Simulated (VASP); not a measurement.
A run of VASP 6.6.1:

File INCAR:

```
SYSTEM = Si32C31
ALGO     = Normal         ! electronic algorithm
EDIFF    = 1E-7           ! SCF threshold, eV
ENCUT    = 520            ! plane-wave cutoff, eV
GGA      = PS             ! functional
ISIF     = 2              ! what is computed and relaxed
ISMEAR   = -1             ! smearing method
ISYM     = 0            
LASPH    = .TRUE.         ! aspherical terms in the spheres
LCHARG   = .FALSE.        ! write CHGCAR
LREAL    = Auto         
LWAVE    = .FALSE.        ! write WAVECAR
NBANDS   = 163            ! bands
NELECT   = 248.0        
NELM     = 80             ! most SCF steps
PREC     = Accurate       ! precision mode
SIGMA    = 0.05           ! smearing width, eV
```

The input KPOINTS:

```
Automatic mesh
0
Gamma
  1 1 1
  0.25 0.25 0.25
```

The input POSCAR:

```
Si32C31
1.0
    8.7137060000      0.0000000000      0.0000000000
    0.0000000000      8.7137060000      0.0000000000
    0.0000000000      0.0000000000      8.7137060000
Si C
32 31
Direct
    0.0012520000      0.0003360000      0.0007300000
    0.0014800000      0.0003190000      0.4992890000
    0.0011520000      0.4984580000      0.0005590000
    0.0011820000      0.4998210000      0.5003130000
    0.4998610000      0.0003780000      0.0010010000
    0.4999010000      0.0011630000      0.4995640000
    0.5007570000      0.4997720000      0.0008240000
    0.4941570000      0.4937170000      0.4935710000
    0.2501160000      0.2495290000      0.0006490000
    0.2505390000      0.2496470000      0.4991570000
    0.2512750000      0.7513590000      0.0004640000
    0.2490820000      0.7502000000      0.5001760000
    0.7514370000      0.2495740000      0.0007030000
    0.7517260000      0.2484070000      0.5001780000
    0.7511260000      0.7496970000      0.0014060000
    0.7559340000      0.7568380000      0.4924020000
    0.2502020000      0.0003810000      0.2497370000
    0.2505330000      0.0005410000      0.7507030000
    0.2510760000      0.4987180000      0.2506570000
    0.2491160000      0.4998040000      0.7506600000
    0.7511180000      0.0006000000      0.2500530000
    0.7515380000      0.0008420000      0.7511180000
    0.7513480000      0.4998100000      0.2485830000
    0.7565600000      0.4922060000      0.7562450000
    0.0011790000      0.2495750000      0.2496930000
    0.0011970000      0.2495150000      0.7508970000
    0.0009630000      0.7513400000      0.2506370000
    0.0019310000      0.7495810000      0.7506460000
    0.4997530000      0.2494780000      0.2499660000
    0.5006410000      0.2484880000      0.7512460000
    0.5005860000      0.7503720000      0.2487400000
    0.4929470000      0.7567810000      0.7555520000
    0.1250720000      0.1255340000      0.1247430000
    0.1250020000      0.1254300000      0.6242070000
    0.1244890000      0.6253350000      0.1240580000
    0.1247490000      0.6254260000      0.6241150000
    0.6247160000      0.1255080000      0.1245420000
    0.6242770000      0.1255620000      0.6238910000
    0.6243930000      0.6254060000      0.1244240000
    0.3748370000      0.3758750000      0.1242080000
    0.3759980000      0.3767890000      0.6253180000
    0.3750140000      0.8755470000      0.1246050000
    0.3756020000      0.8745880000      0.6229770000
    0.8749210000      0.3755360000      0.1246420000
    0.8742630000      0.3756200000      0.6232090000
    0.8745520000      0.8755360000      0.1242360000
    0.8739080000      0.8745850000      0.6254000000
    0.3748300000      0.1259670000      0.3744060000
    0.3748560000      0.1253590000      0.8746130000
    0.3761150000      0.6267500000      0.3757830000
    0.3758480000      0.6236910000      0.8732440000
    0.8750290000      0.1253920000      0.3744670000
    0.8749970000      0.1252170000      0.8746180000
    0.8736770000      0.6238140000      0.3754130000
    0.8737580000      0.6265330000      0.8734580000
    0.1244250000      0.3759880000      0.3745850000
    0.1250480000      0.3754680000      0.8744300000
    0.1250250000      0.8754680000      0.3746410000
    0.1246090000      0.8755100000      0.8742130000
    0.6257640000      0.3767540000      0.3755560000
    0.6235450000      0.3756060000      0.8739490000
    0.6233630000      0.8747230000      0.3751660000
    0.6256630000      0.8745840000      0.8735720000
```

Potentials or basis: VASP PAW PBE potentials, release 64 (Si, C).

Command:

```console
$ cat potpaw_PBE.64/Si/POTCAR potpaw_PBE.64/C/POTCAR > POTCAR
$ mpirun -np 1 vasp_std > vasp.out
```

Hardware: 1 thread of Intel(R) Xeon(R) Platinum 8259CL CPU @ 2.50GHz (Skylake/Cascade Lake) (shared host).

Question: Estimate the wall time of this run.

Answer: It took 14 min on 1 thread of Intel(R) Xeon(R) Platinum 8259CL CPU @ 2.50GHz (Skylake/Cascade Lake), on a shared host, peak memory 0.8 GiB. Counts: scf iterations 17, k points 4.
